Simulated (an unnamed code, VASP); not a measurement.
# Two plane-wave programs on Si

INCAR

```
PREC = Accurate
ENCUT = 520
EDIFF = 1E-6
ISMEAR = 0
SIGMA = 0.05
LREAL = F
LASPH = T
NELM = 60
ALGO = Normal
ISIF = 2
LWAVE = F
LCHARG = F
GGA = PE
NBANDS = 16
```

File KPOINTS:

```
Automatic mesh
0
Gamma
  12 12 12
```

The input POSCAR:

```
Si
1.0
   -3.3906532877      3.3906532877      1.8794391174
    3.3906532877     -3.3906532877      1.8794391174
    3.3906532877      3.3906532877     -1.8794391174
Si
4
Direct
    0.1786105079      0.1786105079      0.3572210158
    0.8213894921      0.8213894921      0.6427789842
    0.1786105079      0.8213894921      0.0000000000
    0.8213894921      0.1786105079      0.0000000000
```

Input for the unnamed code:

```yaml
crystal:
  lattice:
    - [-3.3906532877, 3.3906532877, 1.8794391174]
    - [3.3906532877, -3.3906532877, 1.8794391174]
    - [3.3906532877, 3.3906532877, -1.8794391174]
  atoms:
    - { symbol: Si, position: [0.1786105079, 0.1786105079, 0.3572210158] }
    - { symbol: Si, position: [0.8213894921, 0.8213894921, 0.6427789842] }
    - { symbol: Si, position: [0.1786105079, 0.8213894921, 0.0] }
    - { symbol: Si, position: [0.8213894921, 0.1786105079, 0.0] }
basis:
  ecutwfc: 420
kpoints:
  mp_grid: { grid: [12, 12, 12] }
hamiltonian:
  xc: pbe
  pseudopotentials: { kind: paw, paw: { folder: soft_1 } }
scf:
  occupations: { method: gaussian, width: 0.05 }
output:
  forces: true
  stress: true
  eigenvalues: true
  write_density: true
  write_potential: true
  elf: true
  volumetric_format: npy
```

Alike in both runs: task single point; functional PBE; k mesh 12 × 12 × 12; occupations gaussian, width 0.05 eV; no spin polarisation.

|  | VASP | unnamed code |
| --- | --- | --- |
| version | VASP 6.6.1 | unnamed code |
| potentials or method | VASP PAW PBE potentials, release 64 (Si) | scalar-relativistic, plane waves, PAW |
| plane-wave cutoff (eV) | 520 | 420 |
| valence electrons in the cell | 16 | 16 |

The unnamed code gave:

* gap on the k mesh at the Fermi level (eV): 0.22
* least direct gap on the mesh (eV): 0.93
* pressure (GPa): 0.2
* traceless stress, the component that is largest in VASP (GPa): 4.67
* rms of the force components (eV/Å): 0.236

Which values does VASP return?

gap on the k mesh at the Fermi level (eV): 0.22; least direct gap on the mesh (eV): 0.93; pressure (GPa): 0.2; traceless stress, the component that is largest in VASP (GPa): 4.67; rms of the force components (eV/Å): 0.235.

Atom by atom the forces differ by 0.001 eV/Å (rms over components).

Cost of the runs:

- unnamed code: 13 s of wall time on 1 thread of an AMD EPYC 7R43 (Zen 3), started by `dft run input.yaml --threads 1 --pin off --max-ram 2048MiB --backend cpu --events-out ev --progress --plain --runs-dir out`.

Each run was timed once on a shared host, so it is rough. A time includes anything else that the run computed. The unnamed code was a development build.
